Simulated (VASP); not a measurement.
# CdCo2 (Fd-3m) in VASP: single point with PBE

Aim: the single point of CdCo2 with PBE.

Program: VASP 6.6.1. These are calculated values, not measurements. Logs are shortened: lines on timing, memory, paths and dates and some standing lists are left out, and cuts for length are marked.

## Step 1: The cell of the first run

It takes space group Fd-3m (No. 227, cubic). The conventional cell has a = 6.959 Å, b = 6.959 Å, c = 6.959 Å, α = 90.00°, β = 90.00°, γ = 90.00°. Cd (site symmetry -43m) has 12 Co at 2.89 Å and 4 Cd at 3.01 Å within 3.8 Å. Co (site symmetry -3m) has 6 Co at 2.46 Å and 6 Cd at 2.89 Å within 3.2 Å.

## Step 2: Single point, PBE, collinear spin, ferromagnetic start

INCAR

```
  ALGO = Fast
  EDIFF = 1E-6
  ENCUT = 520
  GGA = PE
  ISIF = 2
  ISMEAR = 0
  ISPIN = 2
  LASPH = True
  LCHARG = False
  LMAXMIX = 4
  LORBIT = 11
  LREAL = False
  LWAVE = False
  MAGMOM = 0 0 1.63 1.63 1.63 1.63
  NBANDS = 43
  NELM = 150
  PREC = Accurate
  SIGMA = 0.1
```

KPOINTS

```
k-points
0
Gamma
  10 10 10
```

POSCAR

```
CdCo2
1.0
    0.0000000000      3.4797130331      3.4797130331
    3.4797130331      0.0000000000      3.4797130331
    3.4797130331      3.4797130331      0.0000000000
Cd Co
2 4
Direct
    0.5000000000      0.5000000000      0.5000000000
    0.7500000000      0.7500000000      0.7500000000
    0.1250000000      0.1250000000      0.1250000000
    0.6250000000      0.1250000000      0.1250000000
    0.1250000000      0.1250000000      0.6250000000
    0.1250000000      0.6250000000      0.1250000000
```

Potentials or basis: VASP PAW PBE potentials, release 64 (Cd, Co).

On the command line:

```
$ cat potpaw_PBE.64/Cd/POTCAR potpaw_PBE.64/Co/POTCAR > POTCAR
$ mpirun -np 1 vasp_std > vasp.out
```

OUTCAR:

```text
EDIFF = 1E-6
   ENCUT = 520
   GGA = PE
   ISIF = 2
   ISMEAR = 0
   ISPIN = 2
   LASPH = True
   LORBIT = 11
   LREAL = False
   NELM = 150
   PREC = Accurate

 ion  position               nearest neighbor table
   1  0.500  0.500  0.500-   3 2.89   5 2.89   6 2.89   3 2.89   4 2.89   5 2.89   3 2.89   4 2.89
                             6 2.89   4 2.89   5 2.89   6 2.89   2 3.01   2 3.01   2 3.01   2 3.01
   2  0.750  0.750  0.750-   4 2.89   5 2.89   6 2.89   3 2.89   4 2.89   6 2.89   3 2.89   4 2.89
                             5 2.89   3 2.89   5 2.89   6 2.89   1 3.01   1 3.01   1 3.01   1 3.01
   3  0.125  0.125  0.125-   4 2.46   5 2.46   6 2.46   5 2.46   6 2.46   4 2.46   1 2.89   2 2.89
                             1 2.89   2 2.89   1 2.89   2 2.89
   4  0.625  0.125  0.125-   3 2.46   5 2.46   6 2.46   3 2.46   5 2.46   6 2.46   2 2.89   1 2.89
                             1 2.89   2 2.89   2 2.89   1 2.89
   5  0.125  0.125  0.625-   3 2.46   3 2.46   4 2.46   6 2.46   6 2.46   4 2.46   1 2.89   2 2.89
                             1 2.89   2 2.89   1 2.89   2 2.89
   6  0.125  0.625  0.125-   3 2.46   5 2.46   3 2.46   4 2.46   5 2.46   4 2.46   2 2.89   1 2.89
                             2 2.89   2 2.89   1 2.89   1 2.89

  LATTYP: Found a face centered cubic cell.
 ALAT       =     6.9594260662

  Lattice vectors:

 A1 = (   0.0000000000,   3.4797130331,   3.4797130331)
 A2 = (   3.4797130331,   0.0000000000,   3.4797130331)
 A3 = (   3.4797130331,   3.4797130331,   0.0000000000)

Analysis of symmetry for initial positions (statically):
=====================================================================
 Subroutine PRICEL returns:
 Original cell was already a primitive cell.

 Routine SETGRP: Setting up the symmetry group for a
 face centered cubic supercell.

 Subroutine GETGRP returns: Found 48 space group operations
 (whereof 24 operations were pure point group operations)
 out of a pool of 48 trial point group operations.

The static configuration has the point symmetry T_d .
 The point group associated with its full space group is O_h .

Analysis of symmetry for dynamics (positions and initial velocities):
=====================================================================
 Subroutine PRICEL returns:
 Original cell was already a primitive cell.

 Routine SETGRP: Setting up the symmetry group for a
 face centered cubic supercell.

 Subroutine GETGRP returns: Found 48 space group operations
 (whereof 24 operations were pure point group operations)
 out of a pool of 48 trial point group operations.

The dynamic configuration has the point symmetry T_d .
 The point group associated with its full space group is O_h .

Analysis of structural, dynamic, and magnetic symmetry:
=====================================================================
 Subroutine PRICEL returns:
 Original cell was already a primitive cell.

 Routine SETGRP: Setting up the symmetry group for a
 face centered cubic supercell.

 Subroutine GETGRP returns: Found 48 space group operations
 (whereof 24 operations were pure point group operations)
 out of a pool of 48 trial point group operations.

The overall configuration has the point symmetry T_d .
 The point group associated with its full space group is O_h .

 Subroutine INISYM returns: Found 48 space group operations
 (whereof 24 operations are pure point group operations),
 and found     1 'primitive' translations

----------------------------------------------------------------------------------------

                                     Primitive cell

  volume of cell :      84.2675

  direct lattice vectors                    reciprocal lattice vectors
     0.000000000  3.479713033  3.479713033    -0.143690010  0.143690010  0.143690010
     3.479713033  0.000000000  3.479713033     0.143690010 -0.143690010  0.143690010
     3.479713033  3.479713033  0.000000000     0.143690010  0.143690010 -0.143690010

  length of vectors
     4.921057365  4.921057365  4.921057365     0.248878398  0.248878398  0.248878398

  position of ions in fractional coordinates (direct lattice)
     0.500000000  0.500000000  0.500000000
     0.750000000  0.750000000  0.750000000
     0.125000000  0.125000000  0.125000000
     0.625000000  0.125000000  0.125000000
     0.125000000  0.125000000  0.625000000
     0.125000000  0.625000000  0.125000000

  ion indices of the primitive-cell ions
   primitive index   ion index
                 1           1
                 2           2
[... 62 lines left out ...]
   dimension x,y,z NGXF=    80 NGYF=   80 NGZF=   80
   ions per type =               2   4
   NGX,Y,Z   is equivalent  to a cutoff of  13.51, 13.51, 13.51 a.u.
   NGXF,Y,Z  is equivalent  to a cutoff of  27.03, 27.03, 27.03 a.u.
 SYSTEM =  unknown system
   PREC   = accura    normal or accurate (medium, high low for compatibility)
   ISTART =      0    job   : 0-new  1-cont  2-samecut
   ICHARG =      2    charge: 1-file 2-atom 10-const
   ISPIN  =      2    spin polarized calculation?
   LNONCOLLINEAR =      F non collinear calculations
   LSORBIT =      F    spin-orbit coupling
   LASPH  =      T    aspherical Exc in radial PAW
   ENCUT  =  520.0 eV  38.22 Ry    6.18 a.u.   9.15  9.15  9.15*2*pi/ulx,y,z
   NELM   =    150;   NELMIN=  2; NELMDL= -5     # of ELM steps
   EDIFF  = 0.1E-05   stopping-criterion for ELM
   LREAL  =      F    real-space projection
   EDIFFG = 0.1E-04   stopping-criterion for IOM
   NSW    =      0    number of steps for IOM
   IBRION =     -1    ionic relax: 0-MD 1-quasi-New 2-CG
   NFREE  =      0    steps in history (QN), initial steepest desc. (CG)
   ISIF   =      2    stress and relaxation
   ISYM   =      2    0-nonsym 1-usesym 2-fastsym
   POTIM  = 0.5000    time-step for ionic-motion
   TEBEG  =    0.0;   TEEND  =   0.0 temperature during run
   PSTRESS=    0.0 pullay stress
   NELECT =      60.0000    total number of electrons
   NUPDOWN=      -1.0000    fix difference up-down
   EMIN   =  10.00;   EMAX   =-10.00  energy-range for DOS
   EFERMI =   0.00;   METHOD = LEGACY
   ISMEAR =     0;   SIGMA  =   0.10  broadening in eV -4-tet -1-fermi 0-gaus
   EFERMI_NEDOS =   21; number of points for ismear=-14 and -15
   IALGO  =     68    algorithm
   IMIX   =      4    mixing-type and parameters
     AMIX     =   0.40;   BMIX     =  1.00
     AMIX_MAG =   1.60;   BMIX_MAG =  1.00
  volume/ion in A,a.u.               =      14.04        94.78
  Fermi-wavevector in a.u.,A,eV,Ry     =   1.461858  2.762511 29.076037  2.137028
  Thomas-Fermi vector in A             =   2.578140
   LORBIT       =     11    0 simple, 1 ext, 2 COOP (PROOUT), +10 PAW based schemes
   GGA     = PE    functional components
   LHFCALC =     F    Hartree Fock is set to
   AEXX    =    0.0000 exact exchange contribution
   IVDW    =     0    specifies the selected vdW correction
   LEPSILON=     F    determine dielectric tensor
   LRPA    =     F    only Hartree local field effects (RPA)
 spin polarized calculation
 RMM-DIIS sequential band-by-band and
 Gauss-broadening in eV      SIGMA  =   0.10
  energy-cutoff  :      520.00
  volume of cell :       84.27
 maximum number of plane-waves:      2288
 NGX is ok and might be reduce to    40

 number of electron      59.9999988 magnetization       6.2851859

 Free energy of the ion-electron system (eV)
  ---------------------------------------------------
  ext. energy  EPLUGINS =         0.00000000
  ---------------------------------------------------
  free energy    TOTEN  =       -28.30570932 eV

  energy without entropy =      -28.26929776  energy(sigma->0) =      -28.28750354

 E-fermi :   6.8140     XC(G=0): -12.4579

 val. band max:        6.8063718351   @ k =  -0.4000   0.2000   0.1000
 cond. band min:       6.8159262792   @ k =   0.3000   0.1000   0.0000
 fundamental gap:      0.0095544441
 Fermi energy:         6.8140004413

 spin component 1

 k-point     1 :       0.0000    0.0000    0.0000
  band No.  band energies     occupation
      1      -2.2455      1.00000
      2      -2.1627      1.00000
      3      -2.1627      1.00000
      4      -2.1471      1.00000
      5      -2.1471      1.00000
      6      -2.1471      1.00000
[... 1069 lines left out ...]
     41      15.7079      0.00000
     42      15.8408      0.00000

 [... further k-points ...]

 spin component 2

 k-point     1 :       0.0000    0.0000    0.0000
  band No.  band energies     occupation
      1      -2.2604      1.00000
      2      -2.1882      1.00000
      3      -2.1882      1.00000
      4      -2.1643      1.00000
      5      -2.1643      1.00000
      6      -2.1643      1.00000
[... 1069 lines left out ...]
     41      15.9385      0.00000
     42      16.1227      0.00000

 [... further k-points ...]

 [bands above 42 left out]

------------------------ aborting loop because EDIFF is reached ----------------------------------------

  FORCE on cell =-STRESS in cart. coord.  units (eV):
  Direction    XX          YY          ZZ          XY          YZ          ZX
  --------------------------------------------------------------------------------------
  -------------------------------------------------------------------------------------
  Total        0.0850101      0.0850101      0.0850101     -0.0000000      0.0000000     -0.0000000
  in kB        1.6162961      1.6162961      1.6162961     -0.0000000      0.0000000     -0.0000000
  external PRESSURE =       1.6162961 kB  Pullay stress =       0.0000000 kB

 VOLUME and BASIS-vectors are now :
 -----------------------------------------------------------------------------
  energy-cutoff  :      520.00
  volume of cell :       84.27
      direct lattice vectors                 reciprocal lattice vectors
     0.000000000  3.479713033  3.479713033    -0.143690010  0.143690010  0.143690010
     3.479713033  0.000000000  3.479713033     0.143690010 -0.143690010  0.143690010
     3.479713033  3.479713033  0.000000000     0.143690010  0.143690010 -0.143690010

 POSITION                                       TOTAL-FORCE (eV/Angst)
 -----------------------------------------------------------------------------------
      3.47971      3.47971      3.47971        -0.000000      0.000000     -0.000000
      5.21957      5.21957      5.21957         0.000000     -0.000000      0.000000
      0.86993      0.86993      0.86993        -0.000000      0.000000      0.000000
      0.86993      2.60978      2.60978        -0.000000      0.000000      0.000000
      2.60978      2.60978      0.86993         0.000000      0.000000      0.000000
      2.60978      0.86993      2.60978        -0.000000      0.000000      0.000000
 -----------------------------------------------------------------------------------
    total drift:                                0.000000     -0.000000      0.000000

  FREE ENERGIE OF THE ION-ELECTRON SYSTEM (eV)
  ---------------------------------------------------
  free  energy   TOTEN  =       -28.3057093175 eV

  energy  without entropy=      -28.2692977643  energy(sigma->0) =      -28.28750354

 total charge

# of ion       s       p       d       tot
------------------------------------------
    1        0.479   0.390   9.497  10.366
    2        0.479   0.390   9.497  10.366
    3        0.459   0.427   7.263   8.149
    4        0.459   0.427   7.263   8.149
    5        0.459   0.427   7.263   8.149
    6        0.459   0.427   7.263   8.149
--------------------------------------------------
tot          2.793   2.489  48.044  53.326

 magnetization (x)

# of ion       s       p       d       tot
------------------------------------------
    1       -0.004  -0.040  -0.003  -0.048
    2       -0.004  -0.040  -0.003  -0.048
    3       -0.001  -0.023   1.661   1.636
    4       -0.001  -0.023   1.661   1.636
    5       -0.001  -0.023   1.661   1.636
    6       -0.001  -0.023   1.661   1.636
--------------------------------------------------
tot         -0.014  -0.173   6.636   6.449
```

Wall time 8.5 min (1 thread of Intel Xeon 8481C, shared host); peak memory 0.45 GiB.

What came out:

```yaml
Free_energy: -28.3057 eV
Pressure: 0.2 GPa
Net_moment: 6.29 μB per cell
Site_moments: Cd -0.05; Co +1.64 μB
Valence_electrons_inside_the_program's_atomic_spheres: Cd 10.37; Co 8.15
```

Levels at points of the mesh, in eV from the Fermi level:
Spin up:
```tsv
k point	band 29	band 30	band 31	band 32	band 33	band 34	band 35	band 36	band 37	band 38
(0.00, 0.00, 0.00)	-0.44	-0.44	-0.44	0.25	1.12	1.12	1.12	4.01	4.30	4.30
(0.50, 0.00, 0.00)	-1.64	-1.55	-1.55	-0.44	0.70	0.92	0.92	2.97	3.44	3.44
(0.50, 0.50, 0.00)	-1.58	-1.58	-1.55	-1.55	0.18	0.18	0.39	0.39	8.65	8.65
```
Spin down:
| k point | band 25 | band 26 | band 27 | band 28 | band 29 | band 30 |
| --- | --- | --- | --- | --- | --- | --- |
| (0.00, 0.00, 0.00) | 0.28 | 0.28 | 0.28 | 0.39 | 0.39 | 1.12 |
| (0.50, 0.00, 0.00) | -0.54 | -0.54 | 0.14 | 0.25 | 0.25 | 0.34 |
| (0.50, 0.50, 0.00) | -0.82 | -0.82 | -0.36 | -0.36 | 0.19 | 0.19 |
